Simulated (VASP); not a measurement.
Set up this calculation in VASP 6.6.1, as the native input.

| Item | Value |
| --- | --- |
| Task | single point |
| Functional | r2SCAN |
| Potentials or basis | VASP PAW PBE potentials, release 64 (In_d, As) |
| Cutoff | 520 eV |
| k mesh | 8 × 8 × 8 |
| Occupations | fermi-dirac, width 0.02 eV |
| Spin | non-collinear spin, zero start, spin-orbit coupling |
| Starting moments | [[0.0, 0.0, 0.0], [0.0, 0.0, 0.0]] μB |
| Dipole correction | no |
| Further INCAR settings | ALGO = Normal; EDIFF = 1e-06; NBANDS = 30 |

The system is InAs.

```
In As
1.0
     0.09809    3.06105    3.06105
     3.06105    0.09809    3.06105
     3.06105    3.06105    0.09809
In As
1 1
Direct
  0.00272 0.00272 0.00272
  0.24728 0.24728 0.24728
```

This cell differs from its parent crystal: epitaxial 111 strain -3.0%.

These files were run (other wordings do the same):

POSCAR

```
InAs
1.0
    0.0980939371      3.0610466959      3.0610466959
    3.0610466959      0.0980939371      3.0610466959
    3.0610466959      3.0610466959      0.0980939371
In As
1 1
Direct
    0.0027203211      0.0027203211      0.0027203211
    0.2472796789      0.2472796789      0.2472796789
```

INCAR.step1

```
PREC     = Accurate       # precision mode
ENCUT    = 520            # plane-wave cutoff, eV
ISMEAR   = -1             # smearing method
SIGMA    = 0.02           # smearing width, eV
LREAL    = F              # projectors in reciprocal space
LASPH    = T              # aspherical terms in the spheres
NELM     = 150            # most SCF steps
MAGMOM   = 0 0 0 0 0 0    # initial moments
LSORBIT  = T              # spin-orbit coupling
GGA_COMPAT= F            
NBANDS   = 30             # bands
GGA      = PE             # functional
ALGO     = Normal         # electronic algorithm
EDIFF    = 1E-4           # SCF threshold, eV
LWAVE    = T              # write WAVECAR
LCHARG   = F              # write CHGCAR
```

INCAR.step2

```
PREC     = Accurate       # precision mode
ENCUT    = 520            # plane-wave cutoff, eV
EDIFF    = 1E-6           # SCF threshold, eV
ISMEAR   = -1             # smearing method
SIGMA    = 0.02           # smearing width, eV
LREAL    = F              # projectors in reciprocal space
LASPH    = T              # aspherical terms in the spheres
NELM     = 150            # most SCF steps
ALGO     = Normal         # electronic algorithm
ISIF     = 2              # what is computed and relaxed
LWAVE    = F              # write WAVECAR
LCHARG   = T              # write CHGCAR
MAGMOM   = 0 0 0 0 0 0    # initial moments
LORBIT   = 11             # projections on sites
LSORBIT  = T              # spin-orbit coupling
GGA_COMPAT= F            
LORBMOM  = T            
METAGGA  = R2SCAN         # meta-GGA
LMIXTAU  = T            
LVHAR    = T            
NBANDS   = 30             # bands
ISTART   = 1
```

KPOINTS

```
regular mesh
0
Gamma
  8 8 8
```

Potentials or basis: VASP PAW PBE potentials, release 64 (In_d, As).

Run with:

```bash
$ cat potpaw_PBE.64/In_d/POTCAR potpaw_PBE.64/As/POTCAR > POTCAR
$ cp INCAR.step1 INCAR
$ mpirun -np 1 vasp_ncl > vasp.out
$ cp INCAR.step2 INCAR
$ mpirun -np 1 vasp_ncl > vasp.out
```

It gave:

| Property | Result |
| --- | --- |
| Pressure | 2.7 GPa |
| Net moment | 0.00 μB per cell |
| Valence electrons inside the program's atomic spheres | In 11.50; As 2.86 |

Caveat: the cell differs from its parent crystal (epitaxial 111 strain -3.0%); the PAW data sets were made with another functional, which shifts forces and pressure a little.

Run time: 19 min on 1 thread of Intel(R) Xeon(R) Platinum 8488C (Sapphire Rapids), on a shared host, peak memory 0.56 GiB.
